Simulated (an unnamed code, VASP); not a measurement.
## One calculation of Zn3SeS2, two programs

```
CELL_PARAMETERS angstrom
-1.91644 1.91644 8.13076
1.91644 -1.91644 8.13076
1.91644 1.91644 -8.13076
ATOMIC_POSITIONS crystal
Zn 0.66667 0.66667 0.00000
Zn 0.00000 0.00000 0.00000
Zn 0.33333 0.33333 0.00000
Se 0.75000 0.25000 0.50000
S 0.08333 0.58333 0.50000
S 0.41667 0.91667 0.50000
```

Alike in both runs: task relaxation of cell and atoms; functional PBE; k mesh 6 × 6 × 6; occupations gaussian, width 0.1 eV; no spin polarisation.

|  | VASP | unnamed code |
| --- | --- | --- |
| version | VASP 6.6.1 | unnamed code |
| potentials or method | VASP PAW PBE potentials, release 64 (Zn, Se, S) | scalar-relativistic, plane waves, PAW |
| plane-wave cutoff (eV) | 600 | 420 |
| valence electrons in the cell | 54 | 64 |

```tsv
	VASP	unnamed code	unnamed code less VASP
gap on the k mesh at the Fermi level, each at its own relaxed structure (eV)	1.61	1.65	+0.038
relaxed volume (Å³/atom)	21.34	21.18	-0.160
relaxed length of the cell vector where the two differ most in proportion (Å)	8.766	8.747	-0.0190
```

VASP's potentials hold 54 valence electrons a cell and the unnamed code's 64, so a difference there can come from the potentials and not from the codes.

Time and hardware:

- unnamed code: 88 s of wall time on 1 thread of an Intel Xeon at 2.7 GHz, started by `dft run input.yaml --threads 1 --pin off --max-ram 2560MiB --backend cpu --events-out ev --progress --plain --runs-dir out`.

Each run was timed once on a shared host, so it is rough. The unnamed code's time covers its whole relaxation, of 4 steps. The unnamed code was a development build. These times show the scale of the cost.
